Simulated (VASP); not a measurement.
# ScIr (R3m) in VASP: a series of runs

Runs on ScIr. Level: LDA. Tasks: single point.

All numbers are computed with VASP 6.6.1; they aren't measurements. Logs are shortened: lines on timing, memory, paths and dates and some standing lists are left out, and cuts for length are marked.

## Step 1: The cell of the first run

Symmetry: R3m, No. 160, trigonal system. Conventional cell: a = 4.534 Å, b = 4.534 Å, c = 5.553 Å, α = 90.00°, β = 90.00°, γ = 120.00°. Sc (site symmetry 3m) has 8 Ir at 2.61 to 2.94 Å and 6 Sc at 3.21 Å within 3.4 Å. Ir (site symmetry 3m) has 8 Sc at 2.61 to 2.94 Å and 6 Ir at 3.21 Å within 3.4 Å.

## Step 2: Single point, LDA (shortest bond scaled by 0.94)

The input, INCAR:

```
ALGO     = Normal         # electronic algorithm
EDIFF    = 1E-7           # SCF threshold, eV
ENCUT    = 520            # plane-wave cutoff, eV
ISIF     = 2              # what is computed and relaxed
ISMEAR   = -1             # smearing method
LASPH    = T              # aspherical terms in the spheres
LCHARG   = T              # write CHGCAR
LELF     = T              # ELF
LREAL    = F              # projectors in reciprocal space
LVHAR    = T            
LWAVE    = F              # write WAVECAR
NBANDS   = 17             # bands
NELM     = 60             # most SCF steps
PREC     = Accurate       # precision mode
SIGMA    = 0.05           # smearing width, eV
```

The input, KPOINTS:

```
k-points
0
Gamma
  9 9 9
```

The input, POSCAR:

```
ScIr
1.0
    3.2060000000      0.0000000000      0.0000000000
    0.0000000000      3.2060000000      0.0000000000
    0.0000000000      0.0000000000      3.2060000000
Sc Ir
1 1
Direct
    0.4850000000      0.4850000000      0.4850000000
    0.0150000000      0.0150000000      0.0150000000
```

Potentials or basis: VASP PAW LDA potentials, release 64 (Sc_sv, Ir).

Launch:

```
$ cat potpaw_LDA.64/Sc_sv/POTCAR potpaw_LDA.64/Ir/POTCAR > POTCAR
$ mpirun -np 1 vasp_std > vasp.out
```

OUTCAR:

```text
EDIFF = 1E-7
   ENCUT = 520
   ISIF = 2
   ISMEAR = -1
   LASPH = T
   LREAL = F
   NELM = 60
   PREC = Accurate

 ion  position               nearest neighbor table
   1  0.485  0.485  0.485-   2 2.61   2 2.73   2 2.73   2 2.73   2 2.84   2 2.84   2 2.84   2 2.94

   2  0.015  0.015  0.015-   1 2.61   1 2.73   1 2.73   1 2.73   1 2.84   1 2.84   1 2.84   1 2.94

  LATTYP: Found a simple cubic cell.
 ALAT       =     3.2060000000

  Lattice vectors:

 A1 = (   3.2060000000,   0.0000000000,   0.0000000000)
 A2 = (   0.0000000000,   3.2060000000,   0.0000000000)
 A3 = (   0.0000000000,   0.0000000000,   3.2060000000)

Analysis of symmetry for initial positions (statically):
=====================================================================
 Subroutine PRICEL returns:
 Original cell was already a primitive cell.

 Routine SETGRP: Setting up the symmetry group for a
 simple cubic supercell.

 Subroutine GETGRP returns: Found  6 space group operations
 (whereof  6 operations were pure point group operations)
 out of a pool of 48 trial point group operations.

The static configuration has the point symmetry C_3v.

Analysis of symmetry for dynamics (positions and initial velocities):
=====================================================================
 Subroutine PRICEL returns:
 Original cell was already a primitive cell.

 Routine SETGRP: Setting up the symmetry group for a
 simple cubic supercell.

 Subroutine GETGRP returns: Found  6 space group operations
 (whereof  6 operations were pure point group operations)
 out of a pool of 48 trial point group operations.

The dynamic configuration has the point symmetry C_3v.

 Subroutine INISYM returns: Found  6 space group operations
 (whereof  6 operations are pure point group operations),
 and found     1 'primitive' translations

----------------------------------------------------------------------------------------

                                     Primitive cell

  volume of cell :      32.9527

  direct lattice vectors                    reciprocal lattice vectors
     3.206000000  0.000000000  0.000000000     0.311915159  0.000000000  0.000000000
     0.000000000  3.206000000  0.000000000     0.000000000  0.311915159  0.000000000
[... 79 lines left out ...]
   ISPIN  =      1    spin polarized calculation?
   LNONCOLLINEAR =      F non collinear calculations
   LSORBIT =      F    spin-orbit coupling
   LASPH  =      T    aspherical Exc in radial PAW
   ENCUT  =  520.0 eV  38.22 Ry    6.18 a.u.   5.96  5.96  5.96*2*pi/ulx,y,z
   NELM   =     60;   NELMIN=  2; NELMDL= -5     # of ELM steps
   EDIFF  = 0.1E-06   stopping-criterion for ELM
   LREAL  =      F    real-space projection
   EDIFFG = 0.1E-05   stopping-criterion for IOM
   NSW    =      0    number of steps for IOM
   IBRION =     -1    ionic relax: 0-MD 1-quasi-New 2-CG
   NFREE  =      0    steps in history (QN), initial steepest desc. (CG)
   ISIF   =      2    stress and relaxation
   ISYM   =      2    0-nonsym 1-usesym 2-fastsym
   POTIM  = 0.5000    time-step for ionic-motion
   TEBEG  =    0.0;   TEEND  =   0.0 temperature during run
   PSTRESS=    0.0 pullay stress
   NELECT =      20.0000    total number of electrons
   NUPDOWN=      -1.0000    fix difference up-down
   EMIN   =  10.00;   EMAX   =-10.00  energy-range for DOS
   EFERMI =   0.00;   METHOD = LEGACY
   ISMEAR =    -1;   SIGMA  =   0.05  broadening in eV -4-tet -1-fermi 0-gaus
   EFERMI_NEDOS =   21; number of points for ismear=-14 and -15
   IALGO  =     38    algorithm
   IMIX   =      4    mixing-type and parameters
     AMIX     =   0.40;   BMIX     =  1.00
     AMIX_MAG =   1.60;   BMIX_MAG =  1.00
  volume/ion in A,a.u.               =      16.48       111.19
  Fermi-wavevector in a.u.,A,eV,Ry     =   1.386079  2.619309 26.139716  1.921215
  Thomas-Fermi vector in A             =   2.510429
   LORBIT       =      0    0 simple, 1 ext, 2 COOP (PROOUT), +10 PAW based schemes
   GGA     = CA    functional components
   LHFCALC =     F    Hartree Fock is set to
   AEXX    =    0.0000 exact exchange contribution
   IVDW    =     0    specifies the selected vdW correction
   LEPSILON=     F    determine dielectric tensor
   LRPA    =     F    only Hartree local field effects (RPA)
 non-spin polarized calculation
  energy-cutoff  :      520.00
  volume of cell :       32.95
 maximum number of plane-waves:       905
   NGX = 11   NGY = 11   NGZ = 11

 number of electron      19.9999999 magnetization

 Free energy of the ion-electron system (eV)
  ---------------------------------------------------
  ext. energy  EPLUGINS =         0.00000000
  ---------------------------------------------------
  free energy    TOTEN  =       -19.10725904 eV

  energy without entropy =      -19.10682969  energy(sigma->0) =      -19.10704436

 E-fermi :   7.0710     XC(G=0): -12.5872

 val. band max:        6.9010063789   @ k =  -0.4444   0.4444   0.0000
 cond. band min:       7.2649083335   @ k =  -0.4444   0.4444   0.4444
 fundamental gap:      0.3639019546
 Fermi energy:         7.0709925874

 k-point     1 :       0.0000    0.0000    0.0000
  band No.  band energies     occupation
      1     -41.4428      2.00000
      2     -20.3276      2.00000
      3     -20.3206      2.00000
      4     -20.3206      2.00000
      5      -0.7696      2.00000
      6       2.1898      2.00000
[... 457 lines left out ...]
      4     -20.2791      2.00000
      5       1.8801      2.00000
      6       2.3178      2.00000
[... 9 lines left out ...]
     16      11.6528      0.00000
     17      15.2684      0.00000

 [... further k-points ...]

------------------------ aborting loop because EDIFF is reached ----------------------------------------

  FORCE on cell =-STRESS in cart. coord.  units (eV):
  Direction    XX          YY          ZZ          XY          YZ          ZX
  --------------------------------------------------------------------------------------
  -------------------------------------------------------------------------------------
  Total       -1.0408702     -1.0408702     -1.0408702      0.1358565      0.1358565      0.1358565
  in kB      -50.6077007    -50.6077007    -50.6077007      6.6054182      6.6054182      6.6054182
  external PRESSURE =     -50.6077007 kB  Pullay stress =       0.0000000 kB

 VOLUME and BASIS-vectors are now :
 -----------------------------------------------------------------------------
  energy-cutoff  :      520.00
  volume of cell :       32.95
      direct lattice vectors                 reciprocal lattice vectors
     3.206000000  0.000000000  0.000000000     0.311915159  0.000000000  0.000000000
     0.000000000  3.206000000  0.000000000     0.000000000  0.311915159  0.000000000
     0.000000000  0.000000000  3.206000000     0.000000000  0.000000000  0.311915159

 POSITION                                       TOTAL-FORCE (eV/Angst)
 -----------------------------------------------------------------------------------
      1.55491      1.55491      1.55491         0.528204      0.528204      0.528204
      0.04809      0.04809      0.04809        -0.528204     -0.528204     -0.528204
 -----------------------------------------------------------------------------------
    total drift:                               -0.000105     -0.000105     -0.000105

  FREE ENERGIE OF THE ION-ELECTRON SYSTEM (eV)
  ---------------------------------------------------
  free  energy   TOTEN  =       -19.1072590377 eV

  energy  without entropy=      -19.1068296886  energy(sigma->0) =      -19.10704436
```

OSZICAR:

```text
N       E                     dE             d eps       ncg     rms          rms(c)
DAV:   1     0.206404528220E+03    0.20640E+03   -0.99790E+03  2946   0.130E+03
DAV:   2    -0.102433623777E+02   -0.21665E+03   -0.20911E+03  2906   0.410E+02
DAV:   3    -0.201354603300E+02   -0.98921E+01   -0.94976E+01  3969   0.100E+02
DAV:   4    -0.203748870751E+02   -0.23943E+00   -0.23829E+00  4118   0.171E+01
DAV:   5    -0.203782788021E+02   -0.33917E-02   -0.33913E-02  3961   0.167E+00    0.120E+01
DAV:   6    -0.193332484741E+02    0.10450E+01   -0.15191E+00  4025   0.193E+01    0.473E+00
DAV:   7    -0.191434959414E+02    0.18975E+00   -0.82144E-01  3905   0.850E+00    0.128E+00
DAV:   8    -0.191150763605E+02    0.28420E-01   -0.17195E-01  5008   0.435E+00    0.610E-01
DAV:   9    -0.191078969057E+02    0.71795E-02   -0.24262E-02  3251   0.223E+00    0.229E-01
DAV:  10    -0.191072514499E+02    0.64546E-03   -0.26285E-03  4696   0.639E-01    0.488E-02
DAV:  11    -0.191072607853E+02   -0.93354E-05   -0.87055E-05  4428   0.102E-01    0.119E-02
DAV:  12    -0.191072593469E+02    0.14385E-05   -0.20046E-05  3770   0.638E-02    0.667E-03
DAV:  13    -0.191072590624E+02    0.28443E-06   -0.30519E-06  4288   0.256E-02    0.182E-03
DAV:  14    -0.191072590377E+02    0.24745E-07   -0.13863E-07  1702   0.513E-03
   1 F= -.19107259E+02 E0= -.19107044E+02  d E =-.429349E-03
```

stdout:

```text
POSCAR found type information on POSCAR ScIr
 POSCAR found :  2 types and       2 ions
 scaLAPACK will be used
 LDA part: xc-table for (Slater(with rela. corr.)+CA(PZ))
 , standard interpolation
 POSCAR, INCAR and KPOINTS ok, starting setup
 FFT: planning ... GRIDC
 FFT: planning ... GRID_SOFT
 FFT: planning ... GRID
 WAVECAR not read
 entering main loop
```

Run time: 41 s. Hardware: 1 thread of AMD EPYC 7R13 (Zen 3), shared host; peak memory 0.14 GiB.

What came out:

```
Free energy            : -19.1073 eV
Pressure               : -5.1 GPa
Largest force          : 0.915 eV/Å
Band gap on the k mesh : 0.36 eV (least direct gap 1.21 eV)
```

Forces on the atoms (eV/Å):
```
Sc   0.528  0.528  0.528
Ir  -0.528 -0.528 -0.528
```

Stress tensor (GPa, compression positive):
```
-5.06  0.66  0.66
 0.66 -5.06  0.66
 0.66  0.66 -5.06
```

Levels at points of the mesh, in eV from the valence-band top:
| k point | band 6 | band 7 | band 8 | band 9 | band 10 | band 11 | band 12 | band 13 | band 14 | band 15 |
| --- | --- | --- | --- | --- | --- | --- | --- | --- | --- | --- |
| (0.00, 0.00, 0.00) | -4.71 | -4.71 | -1.67 | -1.56 | -1.56 | 2.37 | 2.37 | 4.47 | 4.47 | 4.63 |

Caveat: the cell differs from its parent crystal (shortest bond scaled by 0.94); the cell stands under tension; spin-orbit coupling is left out, which moves the levels of the heavy elements.

## Step 3: Single point, LDA (shortest bond scaled by 0.82)

The input, INCAR:

```
PREC = Accurate ; ENCUT = 520
EDIFF = 1E-6 ; ISMEAR = -1
SIGMA = 0.05 ; LREAL = F
LASPH = T ; NELM = 80
ALGO = Normal ; ISIF = 2
LWAVE = F ; LCHARG = F
NBANDS = 17
```

The input, KPOINTS:

```
regular mesh
0
Gamma
  9 9 9
```

The input, POSCAR:

```
ScIr
1.0
    3.2060000000      0.0000000000      0.0000000000
    0.0000000000      3.2060000000      0.0000000000
    0.0000000000      0.0000000000      3.2060000000
Sc Ir
1 1
Direct
    0.4550000000      0.4550000000      0.4550000000
    0.0450000000      0.0450000000      0.0450000000
```

Potentials or basis: VASP PAW LDA potentials, release 64 (Sc_sv, Ir).

Launch:

```
$ cat potpaw_LDA.64/Sc_sv/POTCAR potpaw_LDA.64/Ir/POTCAR > POTCAR
$ mpirun -np 1 vasp_std > vasp.out
```

It took 30 s on 1 thread of AMD EPYC 7R13 (Zen 3), shared host; peak memory 0.14 GiB.

The run converged. Its results:

```
Free energy   : -18.3343 eV
Pressure      : 8.8 GPa
Largest force : 4.218 eV/Å
```

Forces on the atoms (eV/Å):
```
Sc   2.435  2.435  2.435
Ir  -2.435 -2.435 -2.435
```

Stress tensor (GPa, compression positive):
```
8.78 7.71 7.71
7.71 8.78 7.71
7.71 7.71 8.78
```

Levels at points of the mesh, in eV from the Fermi level:
```
           k point  band 6  band 7  band 8  band 9  band 10  band 11  band 12  band 13  band 14  band 15
(0.00, 0.00, 0.00)   -4.87   -4.87   -2.25   -1.54    -1.54     1.91     1.91     3.98     3.98     5.24
```

Caveat: the cell differs from its parent crystal (shortest bond scaled by 0.82); the cell stands under pressure; spin-orbit coupling is left out, which moves the levels of the heavy elements; forces of over 1 eV/Å act on the atoms, so gaps and moduli don't describe the material at rest.

## Step 4: Single point, LDA (shortest bond scaled by 0.7)

The input, INCAR:

```
SYSTEM = ScIr
  PREC = Accurate
  ENCUT = 520
  EDIFF = 1E-6
  ISMEAR = -1
  SIGMA = 0.05
  LREAL = .FALSE.
  LASPH = .TRUE.
  NELM = 80
  ALGO = Normal
  ISIF = 2
  LWAVE = .FALSE.
  LCHARG = .FALSE.
  NBANDS = 17
```

The input, KPOINTS:

```
Automatic mesh
0
G
  9 9 9
  0 0 0
```

The input, POSCAR:

```
ScIr
1.0
    3.2060000000      0.0000000000      0.0000000000
    0.0000000000      3.2060000000      0.0000000000
    0.0000000000      0.0000000000      3.2060000000
Sc Ir
1 1
Direct
    0.4250000000      0.4250000000      0.4250000000
    0.0750000000      0.0750000000      0.0750000000
```

Launch:

```
$ cat potpaw_LDA.64/Sc_sv/POTCAR potpaw_LDA.64/Ir/POTCAR > POTCAR
$ mpirun -np 1 vasp_std > vasp.out
```

Run time: 48 s. Hardware: 1 thread of AMD EPYC 7R13 (Zen 3), shared host; peak memory 0.14 GiB.

It converged, with:

| Quantity | Value |
| --- | --- |
| Free energy | -15.7939 eV |
| Pressure | 43.3 GPa |
| Largest force | 12.074 eV/Å |
| Band gap on the k mesh | zero (bands 10 and 11 overlap by 0.46 eV) |

Forces in eV/Å, atoms in the order of the input:
```
Sc   6.971  6.971  6.971
Ir  -6.971 -6.971 -6.971
```

Stress tensor (GPa, compression positive):
```
43.26 27.44 27.44
27.44 43.26 27.44
27.44 27.44 43.26
```

Levels at points of the mesh, in eV from the Fermi level:
| k point | band 6 | band 7 | band 8 | band 9 | band 10 | band 11 | band 12 | band 13 | band 14 | band 15 |
| --- | --- | --- | --- | --- | --- | --- | --- | --- | --- | --- |
| (0.00, 0.00, 0.00) | -4.94 | -4.94 | -2.51 | -1.76 | -1.76 | 1.92 | 1.92 | 4.22 | 4.22 | 6.67 |

Caveat: the cell differs from its parent crystal (shortest bond scaled by 0.7); atoms lie so close that the PAW spheres overlap strongly, which falsifies energies and pressures; the cell stands under pressure; spin-orbit coupling is left out, which moves the levels of the heavy elements; forces of over 1 eV/Å act on the atoms, so gaps and moduli don't describe the material at rest.

## Step 5: Summary

```csv
cell,gap on the mesh (eV),pressure (GPa),largest force (eV/Å)
"as given, shortest bond scaled by 0.94",0.36,-5.1,0.91
"as given, shortest bond scaled by 0.82",-,8.8,4.22
"as given, shortest bond scaled by 0.7",none,43.3,12.07
```

Alike in all rows: task single point; level LDA; potentials or basis VASP PAW LDA potentials, release 64 (Sc_sv, Ir); no spin polarisation; k mesh 9 × 9 × 9; cutoff (eV) 520; smearing fermi-dirac 0.05 eV.

Caveats: spin-orbit coupling is left out, which moves the levels of the heavy elements; the cell stands under pressure (at least some runs); forces of over 1 eV/Å act on the atoms, so gaps and moduli don't describe the material at rest (at least some runs); the cell stands under tension (at least some runs); atoms lie so close that the PAW spheres overlap strongly, which falsifies energies and pressures (at least some runs).

Total energies depend on the potentials used, so only differences within one code and one set of settings carry meaning.

The gap in the log of VASP goes by the Fermi energy; the results here count the filled bands.